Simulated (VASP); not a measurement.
# MoP in VASP: single point with PBEsol

Aim: the single point of MoP with PBEsol.

All numbers are computed with VASP 6.6.1; they aren't measurements. Logs are shortened: lines on timing, memory, paths and dates and some standing lists are left out, and cuts for length are marked.

## Step 1: The cell of the first run

The cell holds a slab with vacuum, 12 atoms: a = 6.412 Å, b = 3.206 Å, c = 22.935 Å, α = 90.00°, β = 90.00°, γ = 120.00°.

## Step 2: Single point, PBEsol

INCAR

```
ALGO = Normal
DIPOL = 0.5 0.5 0.501
EDIFF = 1E-6
ENCUT = 520
GGA = PS
IDIPOL = 3
ISIF = 2
ISMEAR = 0
LASPH = True
LCHARG = False
LDIPOL = True
LREAL = False
LWAVE = False
NBANDS = 69
NELM = 100
PREC = Accurate
SIGMA = 0.1
```

KPOINTS

```
k-points
0
Gamma
  6 12 1
```

POSCAR

```
MoP
1.0
    6.4124693599      0.0000000000      0.0000000000
   -1.6031173400      2.7766806833      0.0000000000
    0.0000000000      0.0000000000     22.9353377418
P Mo
6 6
Direct
    0.1666666667      0.6666666667      0.3270063029
    0.6666666667      0.6666666667      0.3270063029
    0.1666682945      0.6666682945      0.4673275196
    0.6666682945      0.6666682945      0.4673275196
    0.1666716934      0.6666716934      0.6082273049
    0.6666716934      0.6666716934      0.6082273049
    0.0000000000      0.0000000000      0.3962037817
    0.5000000000      0.0000000000      0.3962037817
    0.0000030627      0.0000030627      0.5356926454
    0.5000030627      0.0000030627      0.5356926454
    0.0000050814      0.0000050814      0.6691079458
    0.5000050814      0.0000050814      0.6691079458
```

Potentials or basis: VASP PAW PBE potentials, release 64 (P, Mo_sv).

Run with:

```
$ cat potpaw_PBE.64/P/POTCAR potpaw_PBE.64/Mo_sv/POTCAR > POTCAR
$ mpirun -np 1 vasp_std > vasp.out
```

OUTCAR:

```text
EDIFF = 1E-6
   ENCUT = 520
   GGA = PS
   ISIF = 2
   ISMEAR = 0
   LASPH = True
   LREAL = False
   NELM = 100
   PREC = Accurate

 ion  position               nearest neighbor table
   1  0.167  0.667  0.327-   8 2.44   7 2.44   7 2.44
   2  0.667  0.667  0.327-   7 2.44   8 2.44   8 2.44
   3  0.167  0.667  0.467-   9 2.43   9 2.43  10 2.43   8 2.47   7 2.47   7 2.47
   4  0.667  0.667  0.467-  10 2.43  10 2.43   9 2.43   7 2.47   8 2.47   8 2.47
   5  0.167  0.667  0.608-  11 2.32  11 2.32  12 2.32  10 2.49   9 2.49   9 2.49
   6  0.667  0.667  0.608-  12 2.32  12 2.32  11 2.32   9 2.49  10 2.49  10 2.49
   7  0.000  0.000  0.396-   2 2.44   1 2.44   1 2.44   4 2.47   3 2.47   3 2.47   9 3.20   8 3.21
                             8 3.21   8 3.21   8 3.21
   8  0.500  0.000  0.396-   1 2.44   2 2.44   2 2.44   3 2.47   4 2.47   4 2.47  10 3.20   7 3.21
                             7 3.21   7 3.21   7 3.21
   9  0.000  0.000  0.536-   3 2.43   3 2.43   4 2.43   6 2.49   5 2.49   5 2.49  11 3.06   7 3.20
                            10 3.21  10 3.21  10 3.21  10 3.21
  10  0.500  0.000  0.536-   4 2.43   4 2.43   3 2.43   5 2.49   6 2.49   6 2.49  12 3.06   8 3.20
                             9 3.21   9 3.21   9 3.21   9 3.21
  11  0.000  0.000  0.669-   5 2.32   5 2.32   6 2.32   9 3.06  12 3.21  12 3.21  12 3.21  12 3.21

  12  0.500  0.000  0.669-   6 2.32   6 2.32   5 2.32  10 3.06  11 3.21  11 3.21  11 3.21  11 3.21

  Warning from LATTYP: Monoclinic adjustment (A1->A3, A2->A1, A3->A2)!
  LATTYP: Found a simple orthorhombic cell.
 ALAT       =     3.2062346799
 B/A-ratio  =     1.7320508076
 C/A-ratio  =     7.1533558929

  Lattice vectors:

 A1 = (   1.6031173400,  -2.7766806833,   0.0000000000)
 A2 = (   4.8093520199,   2.7766806833,   0.0000000000)
 A3 = (   0.0000000000,   0.0000000000,  22.9353377418)

Analysis of symmetry for initial positions (statically):
=====================================================================
 Subroutine PRICEL returns following result:

  LATTYP: Found a hexagonal cell.
 ALAT       =     3.2062346799
 C/A-ratio  =     7.1533558929

  Lattice vectors:

 A1 = (   3.2062346800,   0.0000000000,   0.0000000000)
 A2 = (  -1.6031173400,   2.7766806833,   0.0000000000)
 A3 = (   0.0000000000,   0.0000000000,  22.9353377418)

   2 primitive cells build up your supercell.

 Routine SETGRP: Setting up the symmetry group for a
 simple orthorhombic supercell.

 Subroutine GETGRP returns: Found  2 space group operations
 (whereof  2 operations were pure point group operations)
 out of a pool of  8 trial point group operations.

The static configuration has the point symmetry C_1h.

Analysis of symmetry for dynamics (positions and initial velocities):
=====================================================================
 Subroutine PRICEL returns following result:

  LATTYP: Found a hexagonal cell.
 ALAT       =     3.2062346799
 C/A-ratio  =     7.1533558929

  Lattice vectors:

 A1 = (   3.2062346800,   0.0000000000,   0.0000000000)
 A2 = (  -1.6031173400,   2.7766806833,   0.0000000000)
 A3 = (   0.0000000000,   0.0000000000,  22.9353377418)

   2 primitive cells build up your supercell.

 Routine SETGRP: Setting up the symmetry group for a
 simple orthorhombic supercell.

 Subroutine GETGRP returns: Found  2 space group operations
 (whereof  2 operations were pure point group operations)
 out of a pool of  8 trial point group operations.

The dynamic configuration has the point symmetry C_1h.

 Subroutine INISYM returns: Found  2 space group operations
 (whereof  2 operations are pure point group operations),
 and found     2 'primitive' translations

----------------------------------------------------------------------------------------

                                     Primitive cell

  volume of cell :     204.1862

  direct lattice vectors                    reciprocal lattice vectors
     3.206234680  0.000000000  0.000000000     0.311892328  0.180071120  0.000000000
    -1.603117340  2.776680683  0.000000000     0.000000000  0.360142240  0.000000000
     0.000000000  0.000000000 22.935337742     0.000000000  0.000000000  0.043600840
[... 33 lines left out ...]
     0.000000000  0.030011853  0.000000000     0.000000000  0.083333333  0.000000000
     0.000000000  0.000000000  0.043600840     0.000000000  0.000000000  1.000000000

  Length of vectors
     0.030011853  0.030011853  0.043600840

  Shift w.r.t. Gamma in fractional coordinates (k-lattice)
     0.000000000  0.000000000  0.000000000

 Subroutine IBZKPT returns following result:
 ===========================================

 Found     25 irreducible k-points:

 Following reciprocal coordinates:
            Coordinates               Weight
  0.000000  0.000000  0.000000      1.000000
  0.166667 -0.000000  0.000000      2.000000
  0.333333  0.000000  0.000000      2.000000
  0.500000  0.000000  0.000000      1.000000
  0.000000  0.083333  0.000000      4.000000
  0.166667  0.083333  0.000000      4.000000
[... 16 lines left out ...]
  0.166667  0.500000  0.000000      2.000000
  0.333333  0.500000  0.000000      2.000000
   k-points           NKPTS =     25   k-points in BZ     NKDIM =     25   number of bands    NBANDS=     69
   number of dos      NEDOS =    301   number of ions     NIONS =     12
   total plane-waves  NPLWV = 207360
   dimension x,y,z NGX =    48 NGY =   24 NGZ =  180
   dimension x,y,z NGXF=    96 NGYF=   48 NGZF=  360
   ions per type =               6   6
   NGX,Y,Z   is equivalent  to a cutoff of  12.44, 12.44, 13.05 a.u.
   NGXF,Y,Z  is equivalent  to a cutoff of  24.89, 24.89, 26.09 a.u.
 SYSTEM =  unknown system
   PREC   = accura    normal or accurate (medium, high low for compatibility)
   ISTART =      0    job   : 0-new  1-cont  2-samecut
   ICHARG =      2    charge: 1-file 2-atom 10-const
   ISPIN  =      1    spin polarized calculation?
   LNONCOLLINEAR =      F non collinear calculations
   LSORBIT =      F    spin-orbit coupling
   LASPH  =      T    aspherical Exc in radial PAW
   ENCUT  =  520.0 eV  38.22 Ry    6.18 a.u.  11.92  5.96 42.64*2*pi/ulx,y,z
   NELM   =    100;   NELMIN=  2; NELMDL= -5     # of ELM steps
   EDIFF  = 0.1E-05   stopping-criterion for ELM
   LREAL  =      F    real-space projection
   EDIFFG = 0.1E-04   stopping-criterion for IOM
   NSW    =      0    number of steps for IOM
   IBRION =     -1    ionic relax: 0-MD 1-quasi-New 2-CG
   NFREE  =      0    steps in history (QN), initial steepest desc. (CG)
   ISIF   =      2    stress and relaxation
   ISYM   =      2    0-nonsym 1-usesym 2-fastsym
   POTIM  = 0.5000    time-step for ionic-motion
   TEBEG  =    0.0;   TEEND  =   0.0 temperature during run
   PSTRESS=    0.0 pullay stress
   NELECT =     114.0000    total number of electrons
   NUPDOWN=      -1.0000    fix difference up-down
   EMIN   =  10.00;   EMAX   =-10.00  energy-range for DOS
   EFERMI =   0.00;   METHOD = LEGACY
   ISMEAR =     0;   SIGMA  =   0.10  broadening in eV -4-tet -1-fermi 0-gaus
   EFERMI_NEDOS =   21; number of points for ismear=-14 and -15
   IALGO  =     38    algorithm
   IMIX   =      4    mixing-type and parameters
     AMIX     =   0.40;   BMIX     =  1.00
     AMIX_MAG =   1.60;   BMIX_MAG =  1.00
  volume/ion in A,a.u.               =      34.03       229.65
  Fermi-wavevector in a.u.,A,eV,Ry     =   1.069936  2.021885 15.575436  1.144762
  Thomas-Fermi vector in A             =   2.205630
   LORBIT       =      0    0 simple, 1 ext, 2 COOP (PROOUT), +10 PAW based schemes
   GGA     = PS    functional components
   LHFCALC =     F    Hartree Fock is set to
   AEXX    =    0.0000 exact exchange contribution
   IVDW    =     0    specifies the selected vdW correction
   LEPSILON=     F    determine dielectric tensor
   LRPA    =     F    only Hartree local field effects (RPA)
 non-spin polarized calculation
 Gauss-broadening in eV      SIGMA  =   0.10
  energy-cutoff  :      520.00
  volume of cell :      408.37
 maximum number of plane-waves:     11076
   NGX = 23   NGY = 11   NGZ = 85

 dipolmoment           0.000000      0.000000      0.130798 electrons x Angstroem

 number of electron     113.9999991 magnetization

 dipolmoment           0.000000      0.000000     -0.141949 electrons x Angstroem

 Free energy of the ion-electron system (eV)
  ---------------------------------------------------
  ext. energy  EPLUGINS =         0.00000000
  ---------------------------------------------------
  free energy    TOTEN  =      -107.49554991 eV

  energy without entropy =     -107.44940600  energy(sigma->0) =     -107.47247796

 E-fermi :   2.0429     XC(G=0):  -6.2321

 val. band max:        2.0167885761   @ k =   0.3333   0.0833   0.0000
 cond. band min:       2.0449510704   @ k =   0.1667  -0.0000   0.0000
 fundamental gap:      0.0281624943
 Fermi energy:         2.0429325960

 k-point     1 :       0.0000    0.0000    0.0000
  band No.  band energies     occupation
      1     -59.0483      2.00000
      2     -59.0137      2.00000
      3     -58.7697      2.00000
      4     -58.7644      2.00000
      5     -58.7363      2.00000
      6     -58.7299      2.00000
[... 1717 lines left out ...]
     68       4.5039      0.00000
     69       4.6174      0.00000

 [... further k-points ...]

------------------------ aborting loop because EDIFF is reached ----------------------------------------

 vacuum level on the upper side and lower side of the slab       (xc-potential included)        -0.853         0.585

  FORCE on cell =-STRESS in cart. coord.  units (eV):
  Direction    XX          YY          ZZ          XY          YZ          ZX
  --------------------------------------------------------------------------------------
  -------------------------------------------------------------------------------------
  Total       -8.0976377     -8.0976978      0.6105769      0.0000521     -0.0002651     -0.0004591
  in kB      -31.7696581    -31.7698940      2.3954911      0.0002043     -0.0010400     -0.0018013
  external PRESSURE =     -20.3813536 kB  Pullay stress =       0.0000000 kB

 VOLUME and BASIS-vectors are now :
 -----------------------------------------------------------------------------
  energy-cutoff  :      520.00
  volume of cell :      408.37
      direct lattice vectors                 reciprocal lattice vectors
     6.412469360  0.000000000  0.000000000     0.155946164  0.090035560  0.000000000
    -1.603117340  2.776680683  0.000000000     0.000000000  0.360142240  0.000000000
     0.000000000  0.000000000 22.935337742     0.000000000  0.000000000  0.043600840

 POSITION                                       TOTAL-FORCE (eV/Angst)
 -----------------------------------------------------------------------------------
      0.00000      1.85112      7.50000        -0.000004     -0.000002     -0.087389
      3.20623      1.85112      7.50000        -0.000004     -0.000002     -0.087389
      0.00001      1.85112     10.71831         0.000001      0.000001      0.012709
      3.20624      1.85112     10.71831         0.000001      0.000001      0.012709
      0.00002      1.85113     13.94990        -0.000031     -0.000018     -0.015788
      3.20626      1.85113     13.94990        -0.000031     -0.000018     -0.015788
      0.00000      0.00000      9.08707         0.000050      0.000029      0.042029
      3.20623      0.00000      9.08707         0.000050      0.000029      0.042029
      0.00001      0.00001     12.28629        -0.000005     -0.000003      0.016116
      3.20625      0.00001     12.28629        -0.000005     -0.000003      0.016116
      0.00002      0.00001     15.34622        -0.000011     -0.000006      0.032323
      3.20626      0.00001     15.34622        -0.000011     -0.000006      0.032323
 -----------------------------------------------------------------------------------
    total drift:                                0.000004      0.000003      0.000926

  FREE ENERGIE OF THE ION-ELECTRON SYSTEM (eV)
  ---------------------------------------------------
  free  energy   TOTEN  =      -107.4955499125 eV

  energy  without entropy=     -107.4494060035  energy(sigma->0) =     -107.47247796

 vacuum level on the upper side and lower side of the slab         6.118         7.597
```

Wall time 24 min (1 thread of Intel Xeon Platinum 8488C (Sapphire Rapids), shared host); peak memory 0.78 GiB.

Results:

| Item | Value |
| --- | --- |
| Free energy | -107.4955 eV |
| Largest force | 0.087 eV/Å |
| Band gap on the k mesh | zero (bands 57 and 58 overlap by 1.08 eV) |

Forces on the atoms (eV/Å):
```
P    0.000  0.000 -0.087
P    0.000  0.000 -0.087
P    0.000  0.000  0.013
P    0.000  0.000  0.013
P    0.000  0.000 -0.016
P    0.000  0.000 -0.016
Mo   0.000  0.000  0.042
Mo   0.000  0.000  0.042
Mo   0.000  0.000  0.016
Mo   0.000  0.000  0.016
Mo   0.000  0.000  0.032
Mo   0.000  0.000  0.032
```

Levels at points of the mesh, in eV from the Fermi level:
```csv
k point,band 53,band 54,band 55,band 56,band 57,band 58,band 59,band 60,band 61,band 62
"(0.00, 0.00, 0.00)",-0.74,-0.57,-0.57,-0.44,-0.27,0.12,0.39,0.48,0.48,0.88
"(0.50, 0.00, 0.00)",-1.13,-1.13,-0.38,-0.38,-0.20,-0.20,-0.19,-0.19,0.48,0.48
"(0.00, 0.50, 0.00)",-0.27,-0.27,0.12,0.12,0.88,0.88,1.20,1.20,1.48,1.48
"(0.50, 0.50, 0.00)",-1.22,-1.22,-0.93,-0.93,0.18,0.18,1.21,1.21,1.52,1.52
```

Caveat: the PAW data sets were made with another functional, which shifts forces and pressure a little.

The gap in the log of VASP goes by the Fermi energy; the results here count the filled bands.